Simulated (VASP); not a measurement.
# Br (Pm-3m) in VASP: further runs

Br is run at these levels: LDA; tasks: single point.

Everything below comes from runs of VASP 6.6.1. Logs are shortened: lines on timing, memory, paths and dates and some standing lists are left out, and cuts for length are marked.

## 1. The cell of the first run

It takes space group Pm-3m (No. 221, cubic). Conventional cell: a = 2.986 Å, b = 2.986 Å, c = 2.986 Å, α = 90.00°, β = 90.00°, γ = 90.00°. Br (site symmetry m-3m) has 6 Br at 2.99 Å within 3.9 Å.

## 2. Single point, LDA (26.61 Å³/atom)

File POSCAR:

```
Br
1.0
    2.9855851172      0.0000000000      0.0000000000
    0.0000000000      2.9855851172      0.0000000000
    0.0000000000      0.0000000000      2.9855851172
Br
1
Direct
    0.0000000000      0.0000000000      0.0000000000
```

File INCAR.step1:

```
  ALGO = Normal
  EDIFF = 1E-6
  ENCUT = 400
  GGA = CA
  GGA_COMPAT = False
  ISIF = 2
  ISMEAR = -1
  LASPH = True
  LCHARG = True
  LORBIT = 11
  LREAL = False
  LWAVE = False
  NBANDS = 10
  NEDOS = 2001
  NELM = 120
  PREC = Accurate
  SIGMA = 0.1
```

File KPOINTS.step1:

```
k-points
0
Gamma
  12 12 12
```

File INCAR.step2:

```
  ALGO = Normal
  EDIFF = 1E-6
  ENCUT = 400
  GGA = CA
  GGA_COMPAT = False
  ICHARG = 11
  ISIF = 2
  ISMEAR = -5
  LASPH = True
  LCHARG = False
  LORBIT = 11
  LREAL = False
  LWAVE = False
  NBANDS = 10
  NEDOS = 2001
  NELM = 120
  PREC = Accurate
  SIGMA = 0.1
```

File KPOINTS.step2:

```
k-points
0
Gamma
  18 18 18
```

Potentials or basis: VASP PAW LDA potentials, release 64 (Br).

Command:

```bash
> cat potpaw_LDA.64/Br/POTCAR > POTCAR
> cp INCAR.step1 INCAR
> cp KPOINTS.step1 KPOINTS
> mpirun -np 1 vasp_std > vasp.out
> cp INCAR.step2 INCAR
> cp KPOINTS.step2 KPOINTS
> mpirun -np 1 vasp_std > vasp.out
```

OUTCAR:

```text
EDIFF = 1E-6
   ENCUT = 400
   GGA = CA
   ICHARG = 11
   ISIF = 2
   ISMEAR = -5
   LASPH = True
   LORBIT = 11
   LREAL = False
   NELM = 120
   PREC = Accurate

 ion  position               nearest neighbor table
   1  0.000  0.000  0.000-

  LATTYP: Found a simple cubic cell.
 ALAT       =     2.9855851172

  Lattice vectors:

 A1 = (   2.9855851172,   0.0000000000,   0.0000000000)
 A2 = (   0.0000000000,   2.9855851172,   0.0000000000)
 A3 = (   0.0000000000,   0.0000000000,   2.9855851172)

Analysis of symmetry for initial positions (statically):
=====================================================================
 Subroutine PRICEL returns:
 Original cell was already a primitive cell.

 Routine SETGRP: Setting up the symmetry group for a
 simple cubic supercell.

 Subroutine GETGRP returns: Found 48 space group operations
 (whereof 48 operations were pure point group operations)
 out of a pool of 48 trial point group operations.

The static configuration has the point symmetry O_h .

Analysis of symmetry for dynamics (positions and initial velocities):
=====================================================================
 Subroutine PRICEL returns:
 Original cell was already a primitive cell.

 Routine SETGRP: Setting up the symmetry group for a
 simple cubic supercell.

 Subroutine GETGRP returns: Found 48 space group operations
 (whereof 48 operations were pure point group operations)
 out of a pool of 48 trial point group operations.

The dynamic configuration has the point symmetry O_h .

 Subroutine INISYM returns: Found 48 space group operations
 (whereof 48 operations are pure point group operations),
 and found     1 'primitive' translations

----------------------------------------------------------------------------------------

                                     Primitive cell

  volume of cell :      26.6127

  direct lattice vectors                    reciprocal lattice vectors
     2.985585117  0.000000000  0.000000000     0.334942720  0.000000000  0.000000000
     0.000000000  2.985585117  0.000000000     0.000000000  0.334942720  0.000000000
     0.000000000  0.000000000  2.985585117     0.000000000  0.000000000  0.334942720

  length of vectors
     2.985585117  2.985585117  2.985585117     0.334942720  0.334942720  0.334942720

  position of ions in fractional coordinates (direct lattice)
     0.000000000  0.000000000  0.000000000

  ion indices of the primitive-cell ions
   primitive index   ion index
                 1           1

[... 82 lines left out ...]
   TEBEG  =    0.0;   TEEND  =   0.0 temperature during run
   PSTRESS=    0.0 pullay stress
   NELECT =       7.0000    total number of electrons
   NUPDOWN=      -1.0000    fix difference up-down
   EMIN   =  10.00;   EMAX   =-10.00  energy-range for DOS
   EFERMI =   0.00;   METHOD = LEGACY
   ISMEAR =    -5;   SIGMA  =   0.10  broadening in eV -4-tet -1-fermi 0-gaus
   EFERMI_NEDOS =   21; number of points for ismear=-14 and -15
   IALGO  =     38    algorithm
   IMIX   =      4    mixing-type and parameters
     AMIX     =   0.40;   BMIX     =  1.00
     AMIX_MAG =   1.60;   BMIX_MAG =  1.00
  volume/ion in A,a.u.               =      26.61       179.59
  Fermi-wavevector in a.u.,A,eV,Ry     =   1.048926  1.982182 14.969743  1.100245
  Thomas-Fermi vector in A             =   2.183867
   LORBIT       =     11    0 simple, 1 ext, 2 COOP (PROOUT), +10 PAW based schemes
   GGA     = CA    functional components
   LHFCALC =     F    Hartree Fock is set to
   AEXX    =    0.0000 exact exchange contribution
   IVDW    =     0    specifies the selected vdW correction
   LEPSILON=     F    determine dielectric tensor
   LRPA    =     F    only Hartree local field effects (RPA)
 non-spin polarized calculation
 Fermi weights with tetrahedron method with Bloechl corrections
  energy-cutoff  :      400.00
  volume of cell :       26.61
 maximum number of plane-waves:       500
 NGX is ok and might be reduce to    20

 number of electron       7.0000003 magnetization

 Free energy of the ion-electron system (eV)
  ---------------------------------------------------
  ext. energy  EPLUGINS =         0.00000000
  ---------------------------------------------------
  free energy    TOTEN  =        -1.78621713 eV

  energy without entropy =       -1.78621713  energy(sigma->0) =       -1.78621713

 E-fermi :   2.2619     XC(G=0):  -9.4727

 val. band max:        2.2968473578   @ k =   0.1667   0.0000   0.0000
 cond. band min:       2.2929616346   @ k =   0.2778   0.0556   0.0000
 fundamental gap:     -0.0038857232
 Fermi energy:         2.2618869886

 k-point     1 :       0.0000    0.0000    0.0000
  band No.  band energies     occupation
      1     -14.1007      2.00000
      2       2.1170      2.00000
      3       2.1170      2.00000
      4       2.1170      2.00000
      5       8.5358      0.00000
      6      10.7843      0.00000
      7      10.7843      0.00000
      8      22.7255      0.00000
      9      22.7271      0.00000
     10      22.7331      0.00000
[... 287 lines left out ...]
 k-point    24 :       0.3333    0.1111    0.0000
  band No.  band energies     occupation
      1     -13.1803      2.00000
      2      -2.3537      2.00000
      3       1.7771      2.10100
      4       2.7692      0.00000
      5      11.1057      0.00000
      6      12.5978      0.00000
      7      14.1801      0.00000
      8      16.9574      0.00000
      9      17.0565      0.00000
     10      21.4245      0.00000

 [... further k-points ...]

------------------------ aborting loop because EDIFF is reached ----------------------------------------

  FORCE on cell =-STRESS in cart. coord.  units (eV):
  Direction    XX          YY          ZZ          XY          YZ          ZX
  --------------------------------------------------------------------------------------
  -------------------------------------------------------------------------------------
  Total       -0.0497757     -0.0497757     -0.0497757     -0.0000000     -0.0000000     -0.0000000
  in kB       -2.9966744     -2.9966744     -2.9966744     -0.0000000     -0.0000000     -0.0000000
  external PRESSURE =      -2.9966744 kB  Pullay stress =       0.0000000 kB

 VOLUME and BASIS-vectors are now :
 -----------------------------------------------------------------------------
  energy-cutoff  :      400.00
  volume of cell :       26.61
      direct lattice vectors                 reciprocal lattice vectors
     2.985585117  0.000000000  0.000000000     0.334942720  0.000000000  0.000000000
     0.000000000  2.985585117  0.000000000     0.000000000  0.334942720  0.000000000
     0.000000000  0.000000000  2.985585117     0.000000000  0.000000000  0.334942720

 POSITION                                       TOTAL-FORCE (eV/Angst)
 -----------------------------------------------------------------------------------
      0.00000      0.00000      0.00000         0.000000      0.000000      0.000000
 -----------------------------------------------------------------------------------
    total drift:                               -0.000000      0.000000     -0.000000

  FREE ENERGIE OF THE ION-ELECTRON SYSTEM (eV)
  ---------------------------------------------------
  free  energy   TOTEN  =        -1.7862171325 eV

  energy  without entropy=       -1.7862171325  energy(sigma->0) =       -1.78621713

 total charge

# of ion       s       p       d       tot
------------------------------------------
    1        1.658   3.004   0.029   4.691
```

OSZICAR.step1:

```text
N       E                     dE             d eps       ncg     rms          rms(c)
DAV:   1     0.175617625329E+02    0.17562E+02   -0.24703E+03  1688   0.432E+02
DAV:   2    -0.110619113208E+01   -0.18668E+02   -0.18090E+02  2140   0.846E+01
DAV:   3    -0.180186877662E+01   -0.69568E+00   -0.68721E+00  2046   0.154E+01
DAV:   4    -0.180382569531E+01   -0.19569E-02   -0.19566E-02  2002   0.103E+00
DAV:   5    -0.180383122577E+01   -0.55305E-05   -0.55301E-05  1994   0.536E-02    0.643E+00
DAV:   6    -0.180334594748E+01    0.48528E-03   -0.10295E-03  1908   0.158E-01    0.390E+00
DAV:   7    -0.180339416160E+01   -0.48214E-04   -0.13443E-03  1844   0.187E-01    0.512E-02
DAV:   8    -0.180335843096E+01    0.35731E-04   -0.11740E-04  1826   0.525E-02    0.911E-03
DAV:   9    -0.180335880617E+01   -0.37521E-06   -0.34793E-06  1936   0.115E-02
   1 F= -.18033588E+01 E0= -.17853451E+01  d E =-.360274E-01
```

Wall time 38 s (1 thread of Intel Xeon 8481C, shared host); peak memory 0.15 GiB.

What came out:

```yaml
Valence_electrons_inside_the_program's_atomic_spheres: Br 4.69
```

Levels at points of the mesh, in eV from the Fermi level:
```
           k point  band 1  band 2  band 3  band 4  band 5  band 6  band 7  band 8
(0.00, 0.00, 0.00)  -16.36   -0.14   -0.14   -0.14    6.27    8.52    8.52   20.46
(0.50, 0.00, 0.00)  -15.21   -5.84    0.65    0.65    9.83   10.29   11.55   13.53
(0.50, 0.50, 0.00)  -14.12   -4.55   -4.55    1.35    4.47   12.15   15.29   15.29
(0.50, 0.50, 0.50)  -13.07   -3.45   -3.45   -3.45    6.99    6.99    6.99   10.97
```

Caveat: an odd number of electrons without spin polarisation forces a metal; a magnetic or distorted state may lie lower.

## 3. Single point, LDA (11.44 Å³/atom)

This run uses another cell than the first one, of 11.44 Å³/atom.

File POSCAR:

```
Br
1.0
    2.2534725681      0.0000000000      0.0000000000
    0.0000000000      2.2534725681      0.0000000000
    0.0000000000      0.0000000000      2.2534725681
Br
1
Direct
    0.0000000000      0.0000000000      0.0000000000
```

File INCAR.step1:

```
SYSTEM = Br
  ALGO = Normal
  EDIFF = 1E-6
  ENCUT = 400
  GGA = CA
  GGA_COMPAT = .FALSE.
  ISIF = 2
  ISMEAR = -1
  LASPH = .TRUE.
  LCHARG = .TRUE.
  LORBIT = 11
  LREAL = .FALSE.
  LWAVE = .FALSE.
  NBANDS = 10
  NEDOS = 2001
  NELM = 120
  PREC = Accurate
  SIGMA = 0.1
```

File KPOINTS.step1:

```
k-points
0
G
  12 12 12
  0 0 0
```

File INCAR.step2:

```
SYSTEM = Br
  ALGO = Normal
  EDIFF = 1E-6
  ENCUT = 400
  GGA = CA
  GGA_COMPAT = .FALSE.
  ICHARG = 11
  ISIF = 2
  ISMEAR = -5
  LASPH = .TRUE.
  LCHARG = .FALSE.
  LORBIT = 11
  LREAL = .FALSE.
  LWAVE = .FALSE.
  NEDOS = 1001
  NELM = 120
  PREC = Accurate
  SIGMA = 0.1
```

File KPOINTS.step2:

```
k-points
0
G
  18 18 18
  0 0 0
```

Potentials or basis: VASP PAW LDA potentials, release 64 (Br).

Command:

```bash
> cat potpaw_LDA.64/Br/POTCAR > POTCAR
> cp INCAR.step1 INCAR
> cp KPOINTS.step1 KPOINTS
> mpirun -np 1 vasp_std > vasp.out
> cp INCAR.step2 INCAR
> cp KPOINTS.step2 KPOINTS
> mpirun -np 1 vasp_std > vasp.out
```

OUTCAR:

```text
SYSTEM = Br
   EDIFF = 1E-6
   ENCUT = 400
   GGA = CA
   ICHARG = 11
   ISIF = 2
   ISMEAR = -5
   LASPH = .TRUE.
   LORBIT = 11
   LREAL = .FALSE.
   NELM = 120
   PREC = Accurate

 ion  position               nearest neighbor table
   1  0.000  0.000  0.000-

  LATTYP: Found a simple cubic cell.
 ALAT       =     2.2534725681

  Lattice vectors:

 A1 = (   2.2534725681,   0.0000000000,   0.0000000000)
 A2 = (   0.0000000000,   2.2534725681,   0.0000000000)
 A3 = (   0.0000000000,   0.0000000000,   2.2534725681)

Analysis of symmetry for initial positions (statically):
=====================================================================
 Subroutine PRICEL returns:
 Original cell was already a primitive cell.

 Routine SETGRP: Setting up the symmetry group for a
 simple cubic supercell.

 Subroutine GETGRP returns: Found 48 space group operations
 (whereof 48 operations were pure point group operations)
 out of a pool of 48 trial point group operations.

The static configuration has the point symmetry O_h .

Analysis of symmetry for dynamics (positions and initial velocities):
=====================================================================
 Subroutine PRICEL returns:
 Original cell was already a primitive cell.

 Routine SETGRP: Setting up the symmetry group for a
 simple cubic supercell.

 Subroutine GETGRP returns: Found 48 space group operations
 (whereof 48 operations were pure point group operations)
 out of a pool of 48 trial point group operations.

The dynamic configuration has the point symmetry O_h .

 Subroutine INISYM returns: Found 48 space group operations
 (whereof 48 operations are pure point group operations),
 and found     1 'primitive' translations

[... 114 lines left out ...]
     AMIX_MAG =   1.60;   BMIX_MAG =  1.00
  volume/ion in A,a.u.               =      11.44        77.22
  Fermi-wavevector in a.u.,A,eV,Ry     =   1.389703  2.626157 26.276573  1.931274
  Thomas-Fermi vector in A             =   2.513708
   LORBIT       =     11    0 simple, 1 ext, 2 COOP (PROOUT), +10 PAW based schemes
   GGA     = CA    functional components
   LHFCALC =     F    Hartree Fock is set to
   AEXX    =    0.0000 exact exchange contribution
   IVDW    =     0    specifies the selected vdW correction
   LEPSILON=     F    determine dielectric tensor
   LRPA    =     F    only Hartree local field effects (RPA)
 non-spin polarized calculation
 Fermi weights with tetrahedron method with Bloechl corrections
  energy-cutoff  :      400.00
  volume of cell :       11.44
 maximum number of plane-waves:       228
 NGX is ok and might be reduce to    16

 number of electron       6.9999997 magnetization

 Free energy of the ion-electron system (eV)
  ---------------------------------------------------
  ext. energy  EPLUGINS =         0.00000000
  ---------------------------------------------------
  free energy    TOTEN  =         3.80432017 eV

  energy without entropy =        3.80432017  energy(sigma->0) =        3.80432017

 E-fermi :  16.7440     XC(G=0): -13.5610

 val. band max:       17.1411198741   @ k =   0.1667   0.0000   0.0000
 cond. band min:      16.5390592883   @ k =   0.3333   0.1111   0.1111
 fundamental gap:     -0.6020605858
 Fermi energy:        16.7440248578

 k-point     1 :       0.0000    0.0000    0.0000
  band No.  band energies     occupation
      1     -10.5628      2.00000
      2      16.4858      2.00000
      3      16.4858      2.00000
      4      16.4858      2.00000
      5      21.6244      0.00000
      6      21.6244      0.00000
      7      27.2999      0.00000
[... 221 lines left out ...]
 k-point    24 :       0.3333    0.1111    0.0000
  band No.  band energies     occupation
      1      -7.3535      2.00000
      2       4.0633      2.00000
      3      15.4725      2.02505
      4      19.1040      0.00000
      5      25.7391      0.00000
      6      27.9607      0.00000
      7      31.6509      0.00000

 [... further k-points ...]

------------------------ aborting loop because EDIFF is reached ----------------------------------------

  FORCE on cell =-STRESS in cart. coord.  units (eV):
  Direction    XX          YY          ZZ          XY          YZ          ZX
  --------------------------------------------------------------------------------------
  -------------------------------------------------------------------------------------
  Total       16.3817563     16.3817563     16.3817563     -0.0000000     -0.0000000      0.0000000
  in kB     2293.5817022   2293.5817022   2293.5817022     -0.0000000     -0.0000000      0.0000000
  external PRESSURE =    2293.5817022 kB  Pullay stress =       0.0000000 kB

 VOLUME and BASIS-vectors are now :
 -----------------------------------------------------------------------------
  energy-cutoff  :      400.00
  volume of cell :       11.44
      direct lattice vectors                 reciprocal lattice vectors
     2.253472568  0.000000000  0.000000000     0.443759562  0.000000000  0.000000000
     0.000000000  2.253472568  0.000000000     0.000000000  0.443759562  0.000000000
     0.000000000  0.000000000  2.253472568     0.000000000  0.000000000  0.443759562

 POSITION                                       TOTAL-FORCE (eV/Angst)
 -----------------------------------------------------------------------------------
      0.00000      0.00000      0.00000         0.000000      0.000000      0.000000
 -----------------------------------------------------------------------------------
    total drift:                                0.000000      0.000000     -0.000000

  FREE ENERGIE OF THE ION-ELECTRON SYSTEM (eV)
  ---------------------------------------------------
  free  energy   TOTEN  =         3.8043201667 eV

  energy  without entropy=        3.8043201667  energy(sigma->0) =        3.80432017

 total charge

# of ion       s       p       d       tot
------------------------------------------
    1        1.748   3.225   0.470   5.443
```

OUTCAR.step1:

```text
SYSTEM = Br
   EDIFF = 1E-6
   ENCUT = 400
   GGA = CA
   ISIF = 2
   ISMEAR = -1
   LASPH = .TRUE.
   LORBIT = 11
   LREAL = .FALSE.
[... 529 lines left out ...]
      0.00000      0.00000      0.00000         0.000000      0.000000      0.000000
 -----------------------------------------------------------------------------------
    total drift:                                0.000000      0.000000     -0.000000

  FREE ENERGIE OF THE ION-ELECTRON SYSTEM (eV)
  ---------------------------------------------------
  free  energy   TOTEN  =         3.7965488722 eV

  energy  without entropy=        3.8115315491  energy(sigma->0) =        3.80404021

 total charge

# of ion       s       p       d       tot
------------------------------------------
    1        1.750   3.223   0.468   5.441
```

OSZICAR.step1:

```text
N       E                     dE             d eps       ncg     rms          rms(c)
DAV:   1     0.175241857415E+02    0.17524E+02   -0.30694E+03  1802   0.472E+02
DAV:   2     0.397461807161E+01   -0.13550E+02   -0.12925E+02  2180   0.951E+01
DAV:   3     0.372780936661E+01   -0.24681E+00   -0.24122E+00  2050   0.994E+00
DAV:   4     0.372755628259E+01   -0.25308E-03   -0.25306E-03  2026   0.397E-01
DAV:   5     0.372755609463E+01   -0.18796E-06   -0.18768E-06  2006   0.973E-03    0.461E+01
DAV:   6     0.377849043289E+01    0.50934E-01   -0.28461E-02  1844   0.908E-01    0.272E+01
DAV:   7     0.379563164601E+01    0.17141E-01   -0.34974E-02  1872   0.102E+00    0.413E-01
DAV:   8     0.379654086251E+01    0.90922E-03   -0.19990E-03  1808   0.261E-01    0.447E-02
DAV:   9     0.379654891069E+01    0.80482E-05   -0.51532E-05  2040   0.461E-02    0.406E-02
DAV:  10     0.379654887223E+01   -0.38458E-07   -0.20526E-07  1234   0.377E-03
   1 F= 0.37965489E+01 E0= 0.38040402E+01  d E =-.149827E-01
```

Wall time 8.5 s (1 thread of Intel Xeon (Emerald Rapids), shared host); peak memory 0.12 GiB.

What came out:

```
Valence electrons inside the program's atomic spheres : Br 5.44
```

Levels at points of the mesh, in eV from the Fermi level:
```csv
k point,band 2,band 3,band 4,band 5,band 6,band 7
"(0.00, 0.00, 0.00)",-0.26,-0.26,-0.26,4.88,4.88,10.56
"(0.50, 0.00, 0.00)",-16.56,3.25,3.25,8.53,13.94,14.09
"(0.50, 0.50, 0.00)",-12.71,-12.71,-3.20,6.65,17.55,17.87
"(0.50, 0.50, 0.50)",-9.16,-9.16,-9.16,1.57,1.57,1.57
```

Caveat: an odd number of electrons without spin polarisation forces a metal; a magnetic or distorted state may lie lower.
